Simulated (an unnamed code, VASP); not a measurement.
# Zr3H: VASP beside the unnamed code

```
Zr H
1.0
    -2.69501    2.69501    2.69501
     2.69501   -2.69501    2.69501
     2.69501    2.69501   -2.69501
Zr H
3 1
Direct
  0.00000 0.50000 0.50000
  0.50000 0.00000 0.50000
  0.50000 0.50000 0.00000
  0.00000 0.00000 0.00000
```

Alike in both runs: functional PBE; k mesh 6 × 6 × 6; occupations gaussian, width 0.2 eV; no spin polarisation.

The unnamed code relaxed the structure, and its values are those at the end. VASP's run is a single point on that final structure, the one shown.

```csv
,VASP,unnamed code
version,VASP 6.6.1,unnamed code
potentials or method,"VASP PAW PBE potentials, release 64 (Zr_sv, H)","scalar-relativistic, plane waves, PAW"
plane-wave cutoff (eV),500,420
valence electrons in the cell,37,37
```

VASP gave:

* gap on the k mesh at the Fermi level (eV): none
* pressure (GPa): 0.3

Estimate the unnamed code's values.

gap on the k mesh at the Fermi level (eV): none; pressure (GPa): 0.2.

A gap of «none» marks a metal or a gap that the smearing closes.

Run times:

- unnamed code: 4.6 s of wall time on 1 thread of an Intel Xeon 6975P-C (Granite Rapids), started by `dft run input.yaml --threads 1 --pin off --max-ram 2560MiB --backend cpu --events-out ev --progress --plain --runs-dir out`.

Each time is that of a single run on a shared host, so it is rough. The unnamed code's time covers its whole relaxation, of 6 steps. The unnamed code was a development build.
